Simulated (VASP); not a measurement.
# AlAs (F-43m) in VASP: notebook

Runs on AlAs. Level: LDA. Tasks: single point.

Program: VASP 6.6.1. These are calculated values, not measurements. Logs are shortened: lines on timing, memory, paths and dates and some standing lists are left out, and cuts for length are marked.

## (1) The cell of the first run

Symmetry: F-43m, No. 216, cubic system. The conventional cell has a = 5.629 Å, b = 5.629 Å, c = 5.629 Å, α = 90.00°, β = 90.00°, γ = 90.00°. Within 3.2 Å of Al (site symmetry -43m) lie 4 As at 2.44 Å. As (site symmetry -43m) has 4 Al at 2.44 Å within 3.2 Å.

## (2) Single point, LDA

INCAR reads:

```
ALGO = Normal
EDIFF = 1E-6
ENCUT = 500
GGA = CA
GGA_COMPAT = False
ISIF = 2
ISMEAR = 0
LASPH = True
LCHARG = False
LREAL = False
LWAVE = False
NBANDS = 11
NELM = 120
PREC = Accurate
SIGMA = 0.02
```

KPOINTS reads:

```
k-points
0
Gamma
  8 8 8
```

POSCAR reads:

```
AlAs
1.0
    0.0000000000      2.8145100563      2.8145100563
    2.8145100563      0.0000000000      2.8145100563
    2.8145100563      2.8145100563      0.0000000000
Al As
1 1
Direct
    0.0000000000      0.0000000000      0.0000000000
    0.2500000000      0.2500000000      0.2500000000
```

Potentials or basis: VASP PAW LDA potentials, release 64 (Al, As).

Started as:

```
$ cat potpaw_LDA.64/Al/POTCAR potpaw_LDA.64/As/POTCAR > POTCAR
$ mpirun -np 1 vasp_std > vasp.out
```

OUTCAR:

```text
EDIFF = 1E-6
   ENCUT = 500
   GGA = CA
   ISIF = 2
   ISMEAR = 0
   LASPH = True
   LREAL = False
   NELM = 120
   PREC = Accurate

 ion  position               nearest neighbor table
   1  0.000  0.000  0.000-   2 2.44   2 2.44   2 2.44   2 2.44
   2  0.250  0.250  0.250-   1 2.44   1 2.44   1 2.44   1 2.44

  LATTYP: Found a face centered cubic cell.
 ALAT       =     5.6290201126

  Lattice vectors:

 A1 = (   0.0000000000,   2.8145100563,   2.8145100563)
 A2 = (   2.8145100563,   0.0000000000,   2.8145100563)
 A3 = (   2.8145100563,   2.8145100563,   0.0000000000)

Analysis of symmetry for initial positions (statically):
=====================================================================
 Subroutine PRICEL returns:
 Original cell was already a primitive cell.

 Routine SETGRP: Setting up the symmetry group for a
 face centered cubic supercell.

 Subroutine GETGRP returns: Found 24 space group operations
 (whereof 24 operations were pure point group operations)
 out of a pool of 48 trial point group operations.

The static configuration has the point symmetry T_d .

Analysis of symmetry for dynamics (positions and initial velocities):
=====================================================================
 Subroutine PRICEL returns:
 Original cell was already a primitive cell.

 Routine SETGRP: Setting up the symmetry group for a
 face centered cubic supercell.

 Subroutine GETGRP returns: Found 24 space group operations
 (whereof 24 operations were pure point group operations)
 out of a pool of 48 trial point group operations.

The dynamic configuration has the point symmetry T_d .

 Subroutine INISYM returns: Found 24 space group operations
 (whereof 24 operations are pure point group operations),
 and found     1 'primitive' translations

----------------------------------------------------------------------------------------

                                     Primitive cell

  volume of cell :      44.5901

  direct lattice vectors                    reciprocal lattice vectors
     0.000000000  2.814510056  2.814510056    -0.177650813  0.177650813  0.177650813
     2.814510056  0.000000000  2.814510056     0.177650813 -0.177650813  0.177650813
     2.814510056  2.814510056  0.000000000     0.177650813  0.177650813 -0.177650813

  length of vectors
     3.980318293  3.980318293  3.980318293     0.307700234  0.307700234  0.307700234
[... 87 lines left out ...]
   ISIF   =      2    stress and relaxation
   ISYM   =      2    0-nonsym 1-usesym 2-fastsym
   POTIM  = 0.5000    time-step for ionic-motion
   TEBEG  =    0.0;   TEEND  =   0.0 temperature during run
   PSTRESS=    0.0 pullay stress
   NELECT =       8.0000    total number of electrons
   NUPDOWN=      -1.0000    fix difference up-down
   EMIN   =  10.00;   EMAX   =-10.00  energy-range for DOS
   EFERMI =   0.00;   METHOD = LEGACY
   ISMEAR =     0;   SIGMA  =   0.02  broadening in eV -4-tet -1-fermi 0-gaus
   EFERMI_NEDOS =   21; number of points for ismear=-14 and -15
   IALGO  =     38    algorithm
   IMIX   =      4    mixing-type and parameters
     AMIX     =   0.40;   BMIX     =  1.00
     AMIX_MAG =   1.60;   BMIX_MAG =  1.00
  volume/ion in A,a.u.               =      22.30       150.45
  Fermi-wavevector in a.u.,A,eV,Ry     =   0.923334  1.744848 11.599581  0.852545
  Thomas-Fermi vector in A             =   2.048959
   LORBIT       =      0    0 simple, 1 ext, 2 COOP (PROOUT), +10 PAW based schemes
   GGA     = CA    functional components
   LHFCALC =     F    Hartree Fock is set to
   AEXX    =    0.0000 exact exchange contribution
   IVDW    =     0    specifies the selected vdW correction
   LEPSILON=     F    determine dielectric tensor
   LRPA    =     F    only Hartree local field effects (RPA)
 non-spin polarized calculation
 Gauss-broadening in eV      SIGMA  =   0.02
  energy-cutoff  :      500.00
  volume of cell :       44.59
 maximum number of plane-waves:      1158
 NGX is ok and might be reduce to    30

 number of electron       8.0000001 magnetization

 Free energy of the ion-electron system (eV)
  ---------------------------------------------------
  ext. energy  EPLUGINS =         0.00000000
  ---------------------------------------------------
  free energy    TOTEN  =       -10.51393921 eV

  energy without entropy =      -10.51393921  energy(sigma->0) =      -10.51393921

 E-fermi :   4.0166     XC(G=0):  -9.3430

 val. band max:        3.9286028255   @ k =   0.0000   0.0000   0.0000
 cond. band min:       5.2384520783   @ k =   0.5000   0.5000   0.0000
 fundamental gap:      1.3098492528
 Fermi energy:         4.0165523440

 k-point     1 :       0.0000    0.0000    0.0000
  band No.  band energies     occupation
      1      -8.0607      2.00000
      2       3.9286      2.00000
      3       3.9286      2.00000
      4       3.9286      2.00000
      5       5.9459      0.00000
      6       8.2031      0.00000
      7       8.2031      0.00000
      8       8.2031      0.00000
      9      12.6500      0.00000
     10      12.9955      0.00000
     11      12.9955      0.00000
[... 309 lines left out ...]
 k-point    24 :      -0.3750    0.2500    0.1250
  band No.  band energies     occupation
      1      -6.3379      2.00000
      2      -1.4165      2.00000
      3       1.1738      2.00000
      4       2.3514      2.00000
      5       7.5554      0.00000
      6       8.1076      0.00000
      7      10.6124      0.00000
      8      11.5555      0.00000
      9      12.2647      0.00000
     10      14.9211      0.00000
     11      16.1990      0.00000

 [... further k-points ...]

------------------------ aborting loop because EDIFF is reached ----------------------------------------

  FORCE on cell =-STRESS in cart. coord.  units (eV):
  Direction    XX          YY          ZZ          XY          YZ          ZX
  --------------------------------------------------------------------------------------
  -------------------------------------------------------------------------------------
  Total        0.0988472      0.0988472      0.0988472     -0.0000000     -0.0000000      0.0000000
  in kB        3.5517017      3.5517017      3.5517017     -0.0000000     -0.0000000      0.0000000
  external PRESSURE =       3.5517017 kB  Pullay stress =       0.0000000 kB

 VOLUME and BASIS-vectors are now :
 -----------------------------------------------------------------------------
  energy-cutoff  :      500.00
  volume of cell :       44.59
      direct lattice vectors                 reciprocal lattice vectors
     0.000000000  2.814510056  2.814510056    -0.177650813  0.177650813  0.177650813
     2.814510056  0.000000000  2.814510056     0.177650813 -0.177650813  0.177650813
     2.814510056  2.814510056  0.000000000     0.177650813  0.177650813 -0.177650813

 POSITION                                       TOTAL-FORCE (eV/Angst)
 -----------------------------------------------------------------------------------
      0.00000      0.00000      0.00000         0.000000      0.000000      0.000000
      1.40726      1.40726      1.40726        -0.000000     -0.000000     -0.000000
 -----------------------------------------------------------------------------------
    total drift:                                0.000000      0.000000      0.000000

  FREE ENERGIE OF THE ION-ELECTRON SYSTEM (eV)
  ---------------------------------------------------
  free  energy   TOTEN  =       -10.5139392067 eV

  energy  without entropy=      -10.5139392067  energy(sigma->0) =      -10.51393921
```

OSZICAR:

```text
N       E                     dE             d eps       ncg     rms          rms(c)
DAV:   1     0.132420854430E+02    0.13242E+02   -0.30786E+03   638   0.544E+02
DAV:   2    -0.980144467494E+01   -0.23044E+02   -0.21480E+02   851   0.879E+01
DAV:   3    -0.108273019799E+02   -0.10259E+01   -0.10238E+01   807   0.184E+01
DAV:   4    -0.108359083191E+02   -0.86063E-02   -0.86048E-02   749   0.204E+00
DAV:   5    -0.108360219987E+02   -0.11368E-03   -0.11368E-03   812   0.221E-01    0.342E+00
DAV:   6    -0.105758250888E+02    0.26020E+00   -0.40929E-01   692   0.230E+00    0.193E+00
DAV:   7    -0.105174884587E+02    0.58337E-01   -0.18990E-01   744   0.166E+00    0.662E-01
DAV:   8    -0.105139690507E+02    0.35194E-02   -0.13337E-02   719   0.535E-01    0.906E-02
DAV:   9    -0.105139280212E+02    0.41029E-04   -0.76315E-04   739   0.139E-01    0.388E-02
DAV:  10    -0.105139371041E+02   -0.90829E-05   -0.30034E-05   713   0.287E-02    0.143E-02
DAV:  11    -0.105139397385E+02   -0.26344E-05   -0.66700E-06   746   0.121E-02    0.756E-03
DAV:  12    -0.105139392067E+02    0.53176E-06   -0.18866E-06   428   0.538E-03
   1 F= -.10513939E+02 E0= -.10513939E+02  d E =-.264229E-12
```

stdout:

```text
POSCAR found type information on POSCAR AlAs
 POSCAR found :  2 types and       2 ions
 scaLAPACK will be used
 LDA part: xc-table for (Slater(with rela. corr.)+CA(PZ))
 , standard interpolation
 POSCAR, INCAR and KPOINTS ok, starting setup
 FFT: planning ... GRIDC
 FFT: planning ... GRID_SOFT
 FFT: planning ... GRID
 WAVECAR not read
 entering main loop
```

It took 18 s on 1 thread of Intel Xeon 8259CL, shared host; peak memory 0.15 GiB.

Results:

```
Free energy            : -10.5139 eV
Pressure               : 0.4 GPa
Band gap on the k mesh : 1.31 eV (least direct gap 2.02 eV)
```

A k mesh can miss the band edges.

## (3) Single point, LDA

INCAR reads:

```
SYSTEM = AlAs
  PREC = Accurate
  ENCUT = 500
  EDIFF = 1E-6
  ISMEAR = 0
  SIGMA = 0.02
  LREAL = .False.
  LASPH = .True.
  NELM = 120
  ALGO = Normal
  ISIF = 2
  LWAVE = .False.
  LCHARG = .False.
  GGA = CA
  NBANDS = 11
  GGA_COMPAT = .False.
```

KPOINTS reads:

```
regular mesh
0
Gamma
  8 8 8
  0 0 0
```

POSCAR is that of step 2.

Potentials or basis: VASP PAW LDA potentials, release 64 (Al, As).

Started as:

```
$ cat potpaw_LDA.64/Al/POTCAR potpaw_LDA.64/As/POTCAR > POTCAR
$ mpirun -np 1 vasp_std > vasp.out
```

Wall time 21 s (1 thread of Intel Xeon 8259CL, shared host); peak memory 0.15 GiB.

It converged, with:

* Free energy: -10.5139 eV
* Pressure: 0.4 GPa
* Band gap on the k mesh: 1.31 eV (least direct gap 2.02 eV)

Levels at points of the mesh, in eV from the valence-band top:
```
           k point  band 1  band 2  band 3  band 4  band 5  band 6  band 7  band 8
(0.00, 0.00, 0.00)  -11.99    0.00    0.00    0.00    2.02    4.27    4.27    4.27
(0.50, 0.00, 0.00)  -10.53   -5.67   -0.84   -0.84    2.09    4.65    4.65    7.62
(0.50, 0.50, 0.00)   -9.97   -5.51   -2.22   -2.22    1.31    2.20   10.33   10.33
```

A k mesh can miss the band edges.
